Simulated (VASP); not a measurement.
# CdGa in VASP: notebook

CdGa is run at these levels: PBE; tasks: single point.

Program: VASP 6.6.1. These are calculated values, not measurements. Logs are shortened: lines on timing, memory, paths and dates and some standing lists are left out, and cuts for length are marked.

**1. The cell of the first run**

The cell holds a sheet with vacuum, 2 atoms: a = 3.970 Å, b = 3.970 Å, c = 23.800 Å, α = 90.00°, β = 90.00°, γ = 90.00°.

The cell was generated, and may not be a known phase.

**2. Single point, PBE**

File INCAR:

```
SYSTEM = CdGa
PREC = Accurate ; ENCUT = 400
EDIFF = 1E-6 ; ISMEAR = 0
SIGMA = 0.1 ; LREAL = .False.
LASPH = .True. ; NELM = 120
ALGO = Normal ; ISIF = 2
LWAVE = .False. ; LCHARG = .True.
LDIPOL = .True. ; IDIPOL = 3
DIPOL = 0.5 0.5 0.294 ; GGA = PE
LELF = .True. ; LVHAR = .True.
LVACPOTAV = .True. ; NBANDS = 20
GGA_COMPAT = .False. ; NELMDL = -8
```

File KPOINTS:

```
regular mesh
0
Gamma
  4 4 1
  0 0 0
```

File POSCAR:

```
CdGa
1.0
    3.9704042997      0.0000000000      0.0000000000
    0.0000000000      3.9704042997      0.0000000000
    0.0000000000      0.0000000000     23.8000000000
Cd Ga
1 1
Direct
    0.0000000000      0.0000000000      0.2941176471
    0.5000000000      0.5000000000      0.2941176471
```

Potentials or basis: VASP PAW PBE potentials, release 64 (Cd, Ga_d).

Command:

```console
> cat potpaw_PBE.64/Cd/POTCAR potpaw_PBE.64/Ga_d/POTCAR > POTCAR
> mpirun -np 1 vasp_std > vasp.out
```

OUTCAR:

```text
SYSTEM = CdGa
   PREC = Accurate
   ENCUT = 400
   EDIFF = 1E-6
   ISMEAR = 0
   LREAL = .False.
   LASPH = .True.
   NELM = 120
   ISIF = 2
   GGA = PE
   NELMDL = -8

 ion  position               nearest neighbor table
   1  0.000  0.000  0.294-   2 2.81   2 2.81   2 2.81   2 2.81
   2  0.500  0.500  0.294-   1 2.81   1 2.81   1 2.81   1 2.81

  LATTYP: Found a simple tetragonal cell.
 ALAT       =     3.9704042997
 C/A-ratio  =     5.9943517595

  Lattice vectors:

 A1 = (   3.9704042997,   0.0000000000,   0.0000000000)
 A2 = (   0.0000000000,   3.9704042997,   0.0000000000)
 A3 = (   0.0000000000,   0.0000000000,  23.8000000000)

Analysis of symmetry for initial positions (statically):
=====================================================================
 Subroutine PRICEL returns:
 Original cell was already a primitive cell.

 Routine SETGRP: Setting up the symmetry group for a
 simple tetragonal supercell.

 Subroutine GETGRP returns: Found 16 space group operations
 (whereof  8 operations were pure point group operations)
 out of a pool of 16 trial point group operations.

The static configuration has the point symmetry C_4v.
 The point group associated with its full space group is D_4h.

Analysis of symmetry for dynamics (positions and initial velocities):
=====================================================================
 Subroutine PRICEL returns:
 Original cell was already a primitive cell.

 Routine SETGRP: Setting up the symmetry group for a
 simple tetragonal supercell.

 Subroutine GETGRP returns: Found 16 space group operations
 (whereof  8 operations were pure point group operations)
 out of a pool of 16 trial point group operations.

The dynamic configuration has the point symmetry C_4v.
 The point group associated with its full space group is D_4h.

 Subroutine INISYM returns: Found 16 space group operations
 (whereof  8 operations are pure point group operations),
 and found     1 'primitive' translations

----------------------------------------------------------------------------------------

                                     Primitive cell

  volume of cell :     375.1858

  direct lattice vectors                    reciprocal lattice vectors
     3.970404300  0.000000000  0.000000000     0.251863519  0.000000000  0.000000000
     0.000000000  3.970404300  0.000000000     0.000000000  0.251863519  0.000000000
     0.000000000  0.000000000 23.800000000     0.000000000  0.000000000  0.042016807

  length of vectors
     3.970404300  3.970404300 23.800000000     0.251863519  0.251863519  0.042016807

  position of ions in fractional coordinates (direct lattice)
     0.000000000  0.000000000  0.294117647
     0.500000000  0.500000000  0.294117647

  ion indices of the primitive-cell ions
   primitive index   ion index
                 1           1
                 2           2

----------------------------------------------------------------------------------------

 KPOINTS: regular mesh

Automatic generation of k-mesh.
 Grid dimensions read from file:
 generate k-points for:    4    4    1

 Generating k-lattice:

  Cartesian coordinates                     Fractional coordinates (reciprocal lattice)
     0.062965880  0.000000000  0.000000000     0.250000000  0.000000000  0.000000000
     0.000000000  0.062965880  0.000000000     0.000000000  0.250000000  0.000000000
     0.000000000  0.000000000  0.042016807     0.000000000  0.000000000  1.000000000

  Length of vectors
     0.062965880  0.062965880  0.042016807

  Shift w.r.t. Gamma in fractional coordinates (k-lattice)
     0.000000000  0.000000000  0.000000000

 Subroutine IBZKPT returns following result:
 ===========================================

 Found      6 irreducible k-points:

 Following reciprocal coordinates:
            Coordinates               Weight
  0.000000  0.000000  0.000000      1.000000
  0.250000  0.000000  0.000000      4.000000
  0.500000  0.000000  0.000000      2.000000
  0.250000  0.250000  0.000000      4.000000
  0.500000  0.250000  0.000000      4.000000
  0.500000  0.500000  0.000000      1.000000
   k-points           NKPTS =      6   k-points in BZ     NKDIM =      6   number of bands    NBANDS=     20
   number of dos      NEDOS =    301   number of ions     NIONS =      2
   total plane-waves  NPLWV = 125440
   dimension x,y,z NGX =    28 NGY =   28 NGZ =  160
   dimension x,y,z NGXF=    56 NGYF=   56 NGZF=  320
   ions per type =               1   1
   NGX,Y,Z   is equivalent  to a cutoff of  11.72, 11.72, 11.18 a.u.
   NGXF,Y,Z  is equivalent  to a cutoff of  23.45, 23.45, 22.35 a.u.
 SYSTEM =  CdGa
   PREC   = accura    normal or accurate (medium, high low for compatibility)
   ISTART =      0    job   : 0-new  1-cont  2-samecut
   ICHARG =      2    charge: 1-file 2-atom 10-const
   ISPIN  =      1    spin polarized calculation?
   LNONCOLLINEAR =      F non collinear calculations
   LSORBIT =      F    spin-orbit coupling
   LASPH  =      T    aspherical Exc in radial PAW
   ENCUT  =  400.0 eV  29.40 Ry    5.42 a.u.   6.47  6.47 38.81*2*pi/ulx,y,z
   NELM   =    120;   NELMIN=  2; NELMDL= -8     # of ELM steps
   EDIFF  = 0.1E-05   stopping-criterion for ELM
   LREAL  =      F    real-space projection
   EDIFFG = 0.1E-04   stopping-criterion for IOM
   NSW    =      0    number of steps for IOM
   IBRION =     -1    ionic relax: 0-MD 1-quasi-New 2-CG
   NFREE  =      0    steps in history (QN), initial steepest desc. (CG)
   ISIF   =      2    stress and relaxation
   ISYM   =      2    0-nonsym 1-usesym 2-fastsym
   POTIM  = 0.5000    time-step for ionic-motion
   TEBEG  =    0.0;   TEEND  =   0.0 temperature during run
   PSTRESS=    0.0 pullay stress
   NELECT =      25.0000    total number of electrons
   NUPDOWN=      -1.0000    fix difference up-down
   EMIN   =  10.00;   EMAX   =-10.00  energy-range for DOS
   EFERMI =   0.00;   METHOD = LEGACY
   ISMEAR =     0;   SIGMA  =   0.10  broadening in eV -4-tet -1-fermi 0-gaus
   EFERMI_NEDOS =   21; number of points for ismear=-14 and -15
   IALGO  =     38    algorithm
   IMIX   =      4    mixing-type and parameters
     AMIX     =   0.40;   BMIX     =  1.00
     AMIX_MAG =   1.60;   BMIX_MAG =  1.00
  volume/ion in A,a.u.               =     187.59      1265.94
  Fermi-wavevector in a.u.,A,eV,Ry     =   0.663701  1.254214  5.993359  0.440499
  Thomas-Fermi vector in A             =   1.737162
   LORBIT       =      0    0 simple, 1 ext, 2 COOP (PROOUT), +10 PAW based schemes
   GGA     = PE    functional components
   LHFCALC =     F    Hartree Fock is set to
   AEXX    =    0.0000 exact exchange contribution
   IVDW    =     0    specifies the selected vdW correction
   LEPSILON=     F    determine dielectric tensor
   LRPA    =     F    only Hartree local field effects (RPA)
 non-spin polarized calculation
 Gauss-broadening in eV      SIGMA  =   0.10
  energy-cutoff  :      400.00
  volume of cell :      375.19
 maximum number of plane-waves:      6853
 NGX is ok and might be reduce to    28

 dipolmoment           0.000000      0.000000     -0.000000 electrons x Angstroem

 number of electron      24.9999996 magnetization

 dipolmoment           0.000000      0.000000      0.000001 electrons x Angstroem

 Free energy of the ion-electron system (eV)
  ---------------------------------------------------
  ext. energy  EPLUGINS =         0.00000000
  ---------------------------------------------------
  free energy    TOTEN  =        -2.65440743 eV

  energy without entropy =       -2.63749084  energy(sigma->0) =       -2.64594913

 E-fermi :  -3.1038     XC(G=0):  -1.8979

 val. band max:       -3.1103679941   @ k =   0.2500   0.0000   0.0000
 cond. band min:      -2.5022837572   @ k =   0.2500   0.2500   0.0000
 fundamental gap:      0.6080842368
 Fermi energy:        -3.1037605544

 k-point     1 :       0.0000    0.0000    0.0000
  band No.  band energies     occupation
      1     -17.9317      2.00000
      2     -17.8742      2.00000
      3     -17.8742      2.00000
      4     -17.8377      2.00000
      5     -17.8108      2.00000
      6     -11.8113      2.00000
[... 12 lines left out ...]
     19       1.7388      0.00000
     20       1.9972      0.00000

 k-point     2 :       0.2500    0.0000    0.0000
  band No.  band energies     occupation
      1     -17.9239      2.00000
      2     -17.8773      2.00000
      3     -17.8731      2.00000
      4     -17.8274      2.00000
      5     -17.7970      2.00000
      6     -11.6345      2.00000
[... 12 lines left out ...]
     19       1.8694      0.00000
     20       2.4179      0.00000

 k-point     3 :       0.5000    0.0000    0.0000
  band No.  band energies     occupation
      1     -17.9167      2.00000
      2     -17.8803      2.00000
      3     -17.8719      2.00000
      4     -17.8170      2.00000
      5     -17.7826      2.00000
      6     -11.5632      2.00000
[... 12 lines left out ...]
     19       3.0341      0.00000
     20       3.0827      0.00000

 k-point     4 :       0.2500    0.2500    0.0000
  band No.  band energies     occupation
      1     -17.9205      2.00000
      2     -17.8781      2.00000
      3     -17.8762      2.00000
      4     -17.8286      2.00000
      5     -17.7856      2.00000
      6     -11.6550      2.00000
[... 12 lines left out ...]
     19       2.1697      0.00000
     20       2.9950      0.00000

 k-point     5 :       0.5000    0.2500    0.0000
  band No.  band energies     occupation
      1     -17.9165      2.00000
      2     -17.8811      2.00000
      3     -17.8770      2.00000
      4     -17.8307      2.00000
      5     -17.7737      2.00000
      6     -11.7774      2.00000
[... 12 lines left out ...]
     19       3.5369      0.00000
     20       3.7857      0.00000

 k-point     6 :       0.5000    0.5000    0.0000
  band No.  band energies     occupation
      1     -17.9168      2.00000
      2     -17.8820      2.00000
      3     -17.8820      2.00000
      4     -17.8440      2.00000
      5     -17.7641      2.00000
      6     -11.9441      2.00000
[... 12 lines left out ...]
     19       4.6942      0.00000
     20       4.8006      0.00000

------------------------ aborting loop because EDIFF is reached ----------------------------------------

  FORCE on cell =-STRESS in cart. coord.  units (eV):
  Direction    XX          YY          ZZ          XY          YZ          ZX
  --------------------------------------------------------------------------------------
  -------------------------------------------------------------------------------------
  Total       -0.1850818     -0.1850818     -0.1796134      0.0000000      0.0000000      0.0000000
  in kB       -0.7903655     -0.7903655     -0.7670133      0.0000000      0.0000000      0.0000000
  external PRESSURE =      -0.7825814 kB  Pullay stress =       0.0000000 kB

 VOLUME and BASIS-vectors are now :
 -----------------------------------------------------------------------------
  energy-cutoff  :      400.00
  volume of cell :      375.19
      direct lattice vectors                 reciprocal lattice vectors
     3.970404300  0.000000000  0.000000000     0.251863519  0.000000000  0.000000000
     0.000000000  3.970404300  0.000000000     0.000000000  0.251863519  0.000000000
     0.000000000  0.000000000 23.800000000     0.000000000  0.000000000  0.042016807

 POSITION                                       TOTAL-FORCE (eV/Angst)
 -----------------------------------------------------------------------------------
      0.00000      0.00000      7.00000         0.000000      0.000000     -0.000000
      1.98520      1.98520      7.00000         0.000000      0.000000      0.000000
 -----------------------------------------------------------------------------------
    total drift:                                0.000000      0.000000      0.000222

  FREE ENERGIE OF THE ION-ELECTRON SYSTEM (eV)
  ---------------------------------------------------
  free  energy   TOTEN  =        -2.6544074257 eV

  energy  without entropy=       -2.6374908435  energy(sigma->0) =       -2.64594913

 vacuum level on the upper side and lower side of the slab         0.869         0.869
```

It took 69 s on 1 thread of Intel Xeon (Emerald Rapids), shared host; peak memory 0.35 GiB.

Results:

- Free energy: -2.6544 eV
- Band gap on the k mesh: zero (an odd number of electrons rules out a gap without spin polarisation)

Levels at points of the mesh, in eV from the Fermi level:
| k point | band 8 | band 9 | band 10 | band 11 | band 12 | band 13 | band 14 | band 15 | band 16 | band 17 |
| --- | --- | --- | --- | --- | --- | --- | --- | --- | --- | --- |
| (0.00, 0.00, 0.00) | -8.25 | -8.22 | -8.22 | -6.90 | -0.67 | 1.91 | 1.91 | 2.59 | 3.39 | 3.84 |
| (0.50, 0.00, 0.00) | -8.32 | -8.22 | -8.19 | -5.64 | -3.69 | 1.53 | 2.35 | 4.46 | 5.41 | 5.61 |
| (0.50, 0.50, 0.00) | -8.28 | -8.22 | -8.10 | -3.38 | -1.46 | -1.46 | -0.94 | 2.40 | 4.16 | 6.03 |

Caveat: the k points lie up to 0.40 Å⁻¹ apart, too coarse for converged energies and pressures of a metal.

**3. Single point, PBE**

This run uses another cell than the first one.

File INCAR:

```
SYSTEM = CdGa
PREC = Accurate
ENCUT = 400
EDIFF = 1E-6
ISMEAR = 0
SIGMA = 0.1
LREAL = .FALSE.
LASPH = .TRUE.
NELM = 120
ALGO = Normal
ISIF = 2
LWAVE = .FALSE.
LCHARG = .TRUE.
LDIPOL = .TRUE.
IDIPOL = 3
DIPOL = 0.5 0.5 0.500
GGA = PE
LELF = .TRUE.
LVHAR = .TRUE.
LVACPOTAV = .TRUE.
NBANDS = 20
GGA_COMPAT = .FALSE.
NELMDL = -8
```

File KPOINTS:

```
regular mesh
0
G
  4 4 1
  0 0 0
```

File POSCAR:

```
CdGa
1.0
    4.5966670000      0.0000000000      0.0000000000
    0.0000000000      4.5966670000      0.0000000000
    0.0000000000      0.0000000000     14.0000000000
Cd Ga
1 1
Direct
    0.0000000000      0.0000000000      0.5000000000
    0.5000000000      0.5000000000      0.5000000000
```

Potentials or basis: VASP PAW PBE potentials, release 64 (Cd, Ga_d).

Command:

```console
> cat potpaw_PBE.64/Cd/POTCAR potpaw_PBE.64/Ga_d/POTCAR > POTCAR
> mpirun -np 1 vasp_std > vasp.out
```

Run time: 23 s. Hardware: 1 thread of Intel Xeon 8481C, shared host; peak memory 0.27 GiB.

Results (log left out):

* Free energy: -2.1222 eV
* Band gap on the k mesh: zero (an odd number of electrons rules out a gap without spin polarisation)

Levels at points of the mesh, in eV from the Fermi level:
```csv
k point,band 10,band 11,band 12,band 13,band 14,band 15
"(0.00, 0.00, 0.00)",-8.45,-6.45,-0.37,-0.36,0.98,0.98
"(0.50, 0.00, 0.00)",-8.42,-5.66,-3.41,0.95,1.95,2.44
"(0.50, 0.50, 0.00)",-8.38,-4.81,-1.90,-1.15,-1.15,1.48
```

The gap in the log of VASP goes by the Fermi energy; the results here count the filled bands.